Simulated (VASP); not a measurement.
Set up this calculation in VASP 6.6.1, as the native input.

```yaml
Task: single point
Functional: PBEsol
Potentials_or_basis: VASP PAW PBE potentials, release 64 (Li_sv, Ta_pv, O)
Cutoff: 750 eV
k_mesh: 6 × 6 × 6
Occupations: gaussian, width 0.01 eV
Spin: no spin polarisation
Dipole_correction: no
Further_INCAR_settings: ALGO = Normal; EDIFF = 1e-06; NBANDS = 43
```

The structure of LiTaO3 lies in POSCAR:

```
LiTaO3
1.0
    2.5769999997      1.4878316419      4.5943333305
   -2.5769999997      1.4878316419      4.5943333305
    0.0000000000     -2.9756632887      4.5943333289
Li Ta O
2 2 6
Direct
    0.7483439987      0.7483439987      0.7483439987
    0.2483439987      0.2483439987      0.2483439987
    1.0016372787      1.0016372787      1.0016372787
    0.5016372787      0.5016372787      0.5016372787
    0.2539895787      0.6302696047      0.8746595392
    0.6302696047      0.8746595392      0.2539895787
    0.8746595392      0.2539895787      0.6302696047
    0.3746595392      0.1302696047      0.7539895787
    0.7539895787      0.3746595392      0.1302696047
    0.1302696047      0.7539895787      0.3746595392
```

This cell differs from its parent crystal: atoms moved along the polar distortion.

The input as run:

INCAR

```
SYSTEM = LiTaO3
ALGO = Normal ; EDIFF = 1E-6
ENCUT = 750 ; GGA = PS
GGA_COMPAT = .FALSE. ; ISIF = 2
ISMEAR = 0 ; LASPH = .TRUE.
LCHARG = .FALSE. ; LREAL = .FALSE.
LWAVE = .FALSE. ; NBANDS = 43
NELM = 120 ; PREC = Accurate
SIGMA = 0.01
```

KPOINTS

```
k-points
0
G
  6 6 6
  0 0 0
```

Potentials or basis: VASP PAW PBE potentials, release 64 (Li_sv, Ta_pv, O).

The run is started by

```sh
$ cat potpaw_PBE.64/Li_sv/POTCAR potpaw_PBE.64/Ta_pv/POTCAR potpaw_PBE.64/O/POTCAR > POTCAR
$ mpirun -np 1 vasp_std > vasp.out
```

Results of the run:

The pressure is 0.6 GPa and the largest force is 0.041 eV/Å. The band gap on the k mesh is 3.24 eV (least direct gap 3.31 eV).

Caveat: the cell differs from its parent crystal (atoms moved along the polar distortion); the PAW data sets were made with another functional, which shifts forces and pressure a little; spin-orbit coupling is left out, which moves the levels of the heavy elements.

Run time: 8.1 min on 1 thread of Oxide Virtual Turin-like Processor, on a shared host, peak memory 0.43 GiB.
